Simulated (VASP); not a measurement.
# ZnSe (Stilleite) (P1) in VASP: single point with PBEsol

Aim: the single point of ZnSe (Stilleite) with PBEsol.

All numbers are computed with VASP 6.6.1; they aren't measurements. Logs are shortened: lines on timing, memory, paths and dates and some standing lists are left out, and cuts for length are marked.

## 1. The cell of the first run

The typed cell holds 16 atoms: a = 8.011 Å, b = 8.011 Å, c = 8.011 Å, α = 60.00°, β = 60.00°, γ = 60.00°.

## 2. Single point, PBEsol

File INCAR:

```
ALGO = Normal
EDIFF = 1E-7
ENCUT = 520
GGA = PS
ISIF = 2
ISMEAR = -1
LASPH = True
LCHARG = True
LELF = True
LREAL = Auto
LVHAR = True
LWAVE = False
NBANDS = 86
NELM = 80
PREC = Accurate
SIGMA = 0.112
```

File KPOINTS:

```
k-points
0
Gamma
  2 2 2
```

File POSCAR:

```
ZnSe
1.0
    0.0000000000      5.6648493576      5.6648493576
    5.6648493576      0.0000000000      5.6648493576
    5.6648493576      5.6648493576      0.0000000000
Zn Se
8 8
Direct
    0.0006821011      0.0030608051     -0.0046790300
   -0.0038924248     -0.0038481165      0.5020045231
    0.0037326677      0.4924003842      0.0002752059
    0.0022087083      0.5013600223      0.5016389352
    0.5068018263     -0.0046737342     -0.0030509196
    0.5046571090     -0.0013302207      0.4991190977
    0.5007367930      0.4942471235      0.0090764108
    0.4928265208      0.5052632152      0.4990201542
    0.1281248546      0.1262314238      0.1249625463
    0.1200261396      0.1244668579      0.6286664967
    0.1273020613      0.6251760244      0.1213041966
    0.1198004496      0.6284632256      0.6284535166
    0.6239219751      0.1244177833      0.1213057853
    0.6230585806      0.1267299366      0.6190134598
    0.6285514010      0.6274463407      0.1304860824
    0.6227955551      0.6282618964      0.6229892054
```

Potentials or basis: VASP PAW PBE potentials, release 64 (Zn, Se).

Command:

```sh
> cat potpaw_PBE.64/Zn/POTCAR potpaw_PBE.64/Se/POTCAR > POTCAR
> mpirun -np 1 vasp_std > vasp.out
```

OUTCAR:

```text
EDIFF = 1E-7
   ENCUT = 520
   GGA = PS
   ISIF = 2
   ISMEAR = -1
   LASPH = True
   LREAL = Auto
   NELM = 80
   PREC = Accurate

 ion  position               nearest neighbor table
   1  0.001  0.003  0.995-  10 2.40  13 2.46  11 2.47   9 2.49
   2  0.996  0.996  0.502-  12 2.41  14 2.44   9 2.47  10 2.48
   3  0.004  0.492  0.000-   9 2.40  12 2.43  15 2.46  11 2.47
   4  0.002  0.501  0.502-  12 2.43  10 2.47  16 2.48  11 2.49
   5  0.507  0.995  0.997-  15 2.41  13 2.42  14 2.47   9 2.48
   6  0.505  0.999  0.499-  14 2.40  16 2.42  13 2.47  10 2.52
[... 8 lines left out ...]
  15  0.629  0.627  0.130-   5 2.41   8 2.41   3 2.46   7 2.50
  16  0.623  0.628  0.623-   6 2.42   8 2.47   4 2.48   7 2.53

  LATTYP: Found a face centered cubic cell.
 ALAT       =    11.3296987152

  Lattice vectors:

 A1 = (   0.0000000000,   5.6648493576,   5.6648493576)
 A2 = (   5.6648493576,   0.0000000000,   5.6648493576)
 A3 = (   5.6648493576,   5.6648493576,   0.0000000000)

Analysis of symmetry for initial positions (statically):
=====================================================================
 Subroutine PRICEL returns:
 Original cell was already a primitive cell.

 Routine SETGRP: Setting up the symmetry group for a
 face centered cubic supercell.

 Subroutine GETGRP returns: Found  1 space group operations
 (whereof  1 operations were pure point group operations)
 out of a pool of 48 trial point group operations.

The static configuration has the point symmetry C_1 .

Analysis of symmetry for dynamics (positions and initial velocities):
=====================================================================
 Subroutine PRICEL returns:
 Original cell was already a primitive cell.

 Routine SETGRP: Setting up the symmetry group for a
 face centered cubic supercell.

 Subroutine GETGRP returns: Found  1 space group operations
 (whereof  1 operations were pure point group operations)
 out of a pool of 48 trial point group operations.

The dynamic configuration has the point symmetry C_1 .

 Subroutine INISYM returns: Found  1 space group operations
 (whereof  1 operations are pure point group operations),
 and found     1 'primitive' translations

----------------------------------------------------------------------------------------

                                     Primitive cell

  volume of cell :     363.5759

  direct lattice vectors                    reciprocal lattice vectors
     0.000000000  5.664849358  5.664849358    -0.088263600  0.088263600  0.088263600
     5.664849358  0.000000000  5.664849358     0.088263600 -0.088263600  0.088263600
     5.664849358  5.664849358  0.000000000     0.088263600  0.088263600 -0.088263600

  length of vectors
     8.011306790  8.011306790  8.011306790     0.152877040  0.152877040  0.152877040

  position of ions in fractional coordinates (direct lattice)
     0.000682101  0.003060805  0.995320970
     0.996107575  0.996151883  0.502004523
     0.003732668  0.492400384  0.000275206
     0.002208708  0.501360022  0.501638935
     0.506801826  0.995326266  0.996949080
     0.504657109  0.998669779  0.499119098
[... 8 lines left out ...]
     0.628551401  0.627446341  0.130486082
     0.622795555  0.628261896  0.622989205

  ion indices of the primitive-cell ions
   primitive index   ion index
                 1           1
                 2           2
                 3           3
                 4           4
                 5           5
                 6           6
[... 8 lines left out ...]
                15          15
                16          16

----------------------------------------------------------------------------------------

 KPOINTS: k-points

Automatic generation of k-mesh.
 Grid dimensions read from file:
 generate k-points for:    2    2    2

 Generating k-lattice:

  Cartesian coordinates                     Fractional coordinates (reciprocal lattice)
    -0.044131800  0.044131800  0.044131800     0.500000000  0.000000000  0.000000000
     0.044131800 -0.044131800  0.044131800     0.000000000  0.500000000  0.000000000
     0.044131800  0.044131800 -0.044131800     0.000000000  0.000000000  0.500000000

  Length of vectors
     0.076438520  0.076438520  0.076438520

  Shift w.r.t. Gamma in fractional coordinates (k-lattice)
     0.000000000  0.000000000  0.000000000

 Subroutine IBZKPT returns following result:
 ===========================================

 Found      8 irreducible k-points:

 Following reciprocal coordinates:
            Coordinates               Weight
  0.000000  0.000000  0.000000      1.000000
  0.500000  0.000000  0.000000      1.000000
  0.000000  0.500000  0.000000      1.000000
  0.000000  0.000000  0.500000      1.000000
  0.500000  0.500000  0.500000      1.000000
  0.500000  0.500000  0.000000      1.000000
  0.000000  0.500000  0.500000      1.000000
  0.500000  0.000000  0.500000      1.000000
   k-points           NKPTS =      8   k-points in BZ     NKDIM =      8   number of bands    NBANDS=     86
   number of dos      NEDOS =    301   number of ions     NIONS =     16
   total plane-waves  NPLWV = 216000
   dimension x,y,z NGX =    60 NGY =   60 NGZ =   60
   dimension x,y,z NGXF=   120 NGYF=  120 NGZF=  120
   ions per type =               8   8
   NGX,Y,Z   is equivalent  to a cutoff of  12.45, 12.45, 12.45 a.u.
   NGXF,Y,Z  is equivalent  to a cutoff of  24.90, 24.90, 24.90 a.u.
 SYSTEM =  unknown system
   PREC   = accura    normal or accurate (medium, high low for compatibility)
   ISTART =      0    job   : 0-new  1-cont  2-samecut
   ICHARG =      2    charge: 1-file 2-atom 10-const
   ISPIN  =      1    spin polarized calculation?
   LNONCOLLINEAR =      F non collinear calculations
   LSORBIT =      F    spin-orbit coupling
   LASPH  =      T    aspherical Exc in radial PAW
   ENCUT  =  520.0 eV  38.22 Ry    6.18 a.u.  14.90 14.90 14.90*2*pi/ulx,y,z
   NELM   =     80;   NELMIN=  2; NELMDL= -5     # of ELM steps
   EDIFF  = 0.1E-06   stopping-criterion for ELM
   LREAL  =      T    real-space projection
   EDIFFG = 0.1E-05   stopping-criterion for IOM
   NSW    =      0    number of steps for IOM
   IBRION =     -1    ionic relax: 0-MD 1-quasi-New 2-CG
   NFREE  =      0    steps in history (QN), initial steepest desc. (CG)
   ISIF   =      2    stress and relaxation
   ISYM   =      2    0-nonsym 1-usesym 2-fastsym
   POTIM  = 0.5000    time-step for ionic-motion
   TEBEG  =    0.0;   TEEND  =   0.0 temperature during run
   PSTRESS=    0.0 pullay stress
   NELECT =     144.0000    total number of electrons
   NUPDOWN=      -1.0000    fix difference up-down
   EMIN   =  10.00;   EMAX   =-10.00  energy-range for DOS
   EFERMI =   0.00;   METHOD = LEGACY
   ISMEAR =    -1;   SIGMA  =   0.11  broadening in eV -4-tet -1-fermi 0-gaus
   EFERMI_NEDOS =   21; number of points for ismear=-14 and -15
   IALGO  =     38    algorithm
   IMIX   =      4    mixing-type and parameters
     AMIX     =   0.40;   BMIX     =  1.00
     AMIX_MAG =   1.60;   BMIX_MAG =  1.00
  volume/ion in A,a.u.               =      22.72       153.35
  Fermi-wavevector in a.u.,A,eV,Ry     =   1.202257  2.271936 19.666157  1.445422
  Thomas-Fermi vector in A             =   2.338043
   LORBIT       =      0    0 simple, 1 ext, 2 COOP (PROOUT), +10 PAW based schemes
   GGA     = PS    functional components
   LHFCALC =     F    Hartree Fock is set to
   AEXX    =    0.0000 exact exchange contribution
   IVDW    =     0    specifies the selected vdW correction
   LEPSILON=     F    determine dielectric tensor
   LRPA    =     F    only Hartree local field effects (RPA)
 non-spin polarized calculation
  energy-cutoff  :      520.00
  volume of cell :      363.58
 maximum number of plane-waves:      9841
 NGX is ok and might be reduce to    60
   NGX = 29   NGY = 29   NGZ = 29

 number of electron     143.9999988 magnetization

 Free energy of the ion-electron system (eV)
  ---------------------------------------------------
  ext. energy  EPLUGINS =         0.00000000
  ---------------------------------------------------
  free energy    TOTEN  =       -53.50257908 eV

  energy without entropy =      -53.49889836  energy(sigma->0) =      -53.50073872

 E-fermi :   2.1810     XC(G=0):  -9.5195

 val. band max:        1.5572890194   @ k =   0.0000   0.0000   0.0000
 cond. band min:       2.6907651108   @ k =   0.0000   0.0000   0.0000
 fundamental gap:      1.1334760914
 Fermi energy:         2.1809503390

 k-point     1 :       0.0000    0.0000    0.0000
  band No.  band energies     occupation
      1     -11.7753      2.00000
      2     -11.0770      2.00000
      3     -10.9690      2.00000
      4     -10.9499      2.00000
      5     -10.8919      2.00000
      6     -10.7306      2.00000
[... 76 lines left out ...]
     83       4.9298      0.00000
     84       7.2240      0.00000

 k-point     2 :       0.5000    0.0000    0.0000
  band No.  band energies     occupation
      1     -11.4213      2.00000
      2     -11.4109      2.00000
      3     -10.9308      2.00000
      4     -10.9000      2.00000
      5     -10.8757      2.00000
      6     -10.7858      2.00000
[... 511 lines left out ...]
     83       7.0400      0.00000
     84       7.0505      0.00000

 k-point     8 :       0.5000    0.0000    0.5000
  band No.  band energies     occupation
      1     -11.3499      2.00000
      2     -11.2409      2.00000
      3     -11.0854      2.00000
      4     -10.9751      2.00000
      5     -10.9564      2.00000
      6     -10.8895      2.00000
[... 76 lines left out ...]
     83       7.0268      0.00000
     84       7.1052      0.00000
 [bands above 84 left out]

------------------------ aborting loop because EDIFF is reached ----------------------------------------

  FORCE on cell =-STRESS in cart. coord.  units (eV):
  Direction    XX          YY          ZZ          XY          YZ          ZX
  --------------------------------------------------------------------------------------
  -------------------------------------------------------------------------------------
  Total       -0.7305599     -0.7871140     -0.7280910     -0.3032124     -0.6255076      0.6159304
  in kB       -3.2193733     -3.4685913     -3.2084934     -1.3361723     -2.7564372      2.7142329
  external PRESSURE =      -3.2988193 kB  Pullay stress =       0.0000000 kB

 VOLUME and BASIS-vectors are now :
 -----------------------------------------------------------------------------
  energy-cutoff  :      520.00
  volume of cell :      363.58
      direct lattice vectors                 reciprocal lattice vectors
     0.000000000  5.664849358  5.664849358    -0.088263600  0.088263600  0.088263600
     5.664849358  0.000000000  5.664849358     0.088263600 -0.088263600  0.088263600
     5.664849358  5.664849358  0.000000000     0.088263600  0.088263600 -0.088263600

 POSITION                                       TOTAL-FORCE (eV/Angst)
 -----------------------------------------------------------------------------------
      5.65568      5.64221      0.02120         0.139119      0.228174     -0.114572
      8.48683      8.48658     11.28585         0.179782     -0.091806      0.308253
      2.79093      0.02270      2.81052         0.290040      0.031731      0.129205
      5.68184      2.85422      2.85264        -0.151692     -0.261792     -0.154371
     11.28594      8.51852      8.50933         0.080930     -0.300541      0.028212
      8.48475      5.68624      8.51612        -0.028179     -0.340427     -0.249607
[... 8 lines left out ...]
      4.29357      4.29983      7.11504        -0.453537     -0.237125     -0.223594
      7.08815      7.05718      7.08705         0.005646      0.332230     -0.171260
 -----------------------------------------------------------------------------------
    total drift:                               -0.001906      0.008523      0.003806

  FREE ENERGIE OF THE ION-ELECTRON SYSTEM (eV)
  ---------------------------------------------------
  free  energy   TOTEN  =       -53.5025790844 eV

  energy  without entropy=      -53.4988983617  energy(sigma->0) =      -53.50073872
```

Wall time 9.9 min (1 thread of Intel Xeon 6975P-C, shared host); peak memory 0.56 GiB.

Results:

| Property | Result |
| --- | --- |
| Free energy | -53.5026 eV |
| Pressure | -0.3 GPa |
| Largest force | 0.558 eV/Å |
| Band gap on the k mesh | 1.13 eV |

Forces in eV/Å, atoms in the order of the input:
```
Zn   0.139  0.228 -0.115
Zn   0.180 -0.092  0.308
Zn   0.290  0.032  0.129
Zn  -0.152 -0.262 -0.154
Zn   0.081 -0.301  0.028
Zn  -0.028 -0.340 -0.250
Zn   0.015 -0.216  0.323
Zn   0.080  0.273  0.010
Se  -0.283  0.083 -0.292
Se  -0.276 -0.121  0.347
Se   0.197  0.114 -0.060
Se  -0.214  0.075 -0.060
Se   0.111  0.277  0.084
Se   0.309  0.156  0.097
Se  -0.454 -0.237 -0.224
Se   0.006  0.332 -0.171
```

Levels at points of the mesh, in eV from the valence-band top:
| k point | band 70 | band 71 | band 72 | band 73 | band 74 | band 75 |
| --- | --- | --- | --- | --- | --- | --- |
| (0.00, 0.00, 0.00) | -0.05 | -0.01 | 0.00 | 1.13 | 2.37 | 2.39 |
| (0.50, 0.00, 0.00) | -0.53 | -0.48 | -0.47 | 2.59 | 2.60 | 3.50 |
| (0.00, 0.50, 0.00) | -0.50 | -0.48 | -0.47 | 2.63 | 2.64 | 3.55 |
| (0.00, 0.00, 0.50) | -0.53 | -0.47 | -0.46 | 2.61 | 2.61 | 3.51 |
| (0.50, 0.50, 0.50) | -0.55 | -0.47 | -0.41 | 2.53 | 2.70 | 3.49 |
| (0.50, 0.50, 0.00) | -0.97 | -0.90 | -0.87 | 3.74 | 3.79 | 3.84 |
| (0.00, 0.50, 0.50) | -0.95 | -0.94 | -0.88 | 3.75 | 3.78 | 3.87 |
| (0.50, 0.00, 0.50) | -0.96 | -0.92 | -0.85 | 3.72 | 3.78 | 3.84 |

Caveat: the k points lie up to 0.48 Å⁻¹ apart; the PAW data sets were made with another functional, which shifts forces and pressure a little.
